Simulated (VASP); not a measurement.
Runs of VASP 6.6.1 on PtSe2. The structure is that of space group P-3m1 (No. 164), or close to it. The cells are those of the table. 

```tsv
cell	gap on the mesh (eV)	pressure (GPa)	largest force (eV/Å)
a = 3.775, b = 3.775, c = 4.926 Å, angles 90.0, 90.0, 120.0°, 3 atoms	none	0.9	0.39
a = 3.664, b = 3.664, c = 5.229 Å, angles 90.0, 90.0, 120.0°, 3 atoms	none	(a)	0.22
a = 3.412, b = 3.412, c = 6.030 Å, angles 90.0, 90.0, 120.0°, 3 atoms	none	8.3	0.31
a = 4.012, b = 4.012, c = 4.362 Å, angles 90.0, 90.0, 120.0°, 3 atoms	none	-5.1	0.38
```

Alike in all rows: task single point; level PBEsol; potentials or basis VASP PAW PBE potentials, release 64 (Pt, Se); no spin polarisation; k mesh 18 × 18 × 10; cutoff (eV) 520; smearing gaussian 0.15 eV.

Task: Fill in the values left out.

Result: (a) 3.8.

Caveats: the PAW data sets were made with another functional, which shifts forces and pressure a little; spin-orbit coupling is left out, which moves the levels of the heavy elements; the cell stands under pressure (at least some runs); the stress differs along the axes, from -1 to 13 GPa (at least some runs); this functional lacks dispersion, which binds layers or chains, so the pressure and a relaxed spacing across them are unreliable (at least some runs); the stress differs along the axes, from -9 to 3 GPa (at least some runs).

A k mesh can miss the band edges, and the runs leave out spin-orbit coupling on Pt, Se.

A gap of «none» marks levels without a gap at the run's occupations.

Run times: 4 timed runs behind this (PBEsol single point; inputs of 3 atoms) took 5.4 to 6.9 min of wall time each, on one MPI rank of virtual AMD Turin. Launch command: `mpirun -np 1 vasp_std > vasp.out`. The hosts were shared, so the times are rough.
